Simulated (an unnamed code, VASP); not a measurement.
TaOs: VASP beside the unnamed code

```
CELL_PARAMETERS angstrom
2.89184 -4.03474 0.00000
2.89184 4.03474 0.00000
-0.73575 0.00000 2.80501
ATOMIC_POSITIONS crystal
Ta 0.78529 0.21471 0.00000
Ta 0.21471 0.78529 0.00000
Os 0.71137 0.71137 0.43285
Os 0.28863 0.28863 0.56715
```

Change from the starting cell: the structure that the rattled cell fell into.

Alike in both runs: task single point; functional PBE; k mesh 4 × 4 × 6; occupations gaussian, width 0.1 eV; collinear spin.

|  | VASP | unnamed code |
| --- | --- | --- |
| version | VASP 6.6.1 | unnamed code |
| potentials or method | VASP PAW PBE potentials, release 64 (Ta_pv, Os), cutoff 520 eV | scalar-relativistic, plane waves, PAW |
| valence electrons in the cell | 38 | 58 |

|  | VASP | unnamed code | unnamed code less VASP |
| --- | --- | --- | --- |
| gap on the k mesh at the Fermi level (eV) | none | none | - |
| pressure (GPa) | 0.1 | 0.1 | -0.06 |
| traceless stress, the component that is largest in VASP (GPa) | -0.99 | -0.99 | +0.003 |
| rms of the force components (eV/Å) | 0.025 | 0.029 | +0.0033 |
| net moment per atom (μB) | 0.00 | 0.00 | 0.000 |

Atom by atom the forces differ by 0.007 eV/Å (rms over components). A gap of «none» marks a metal or a gap that the smearing closes. With one functional, cell and mesh, what is left measures potentials, basis and numerics. VASP's potentials hold 38 valence electrons a cell and the unnamed code's 58, so a difference there can come from the potentials and not from the codes. The unnamed code's warnings: seeded moment not kept.

The k mesh is coarse, so the values compare programs but aren't converged. Spin-orbit coupling is off throughout.

Run times:

|  | VASP | unnamed code |
| --- | --- | --- |
| wall time | not given | 16 s |
| run on | 1 core | 1 thread |
| processor | virtual AMD Turin | Intel Xeon at 2.7 GHz |
| launch command | `mpirun -np 1 vasp_std > vasp.out` | `dft run input.yaml --threads 1 --pin off --max-ram 2560MiB --backend cpu --events-out ev --progress --plain --runs-dir out` |

Each time is that of a single run on a shared host, so it is rough. A run may also have computed things that aren't shown. The unnamed code was a development build.
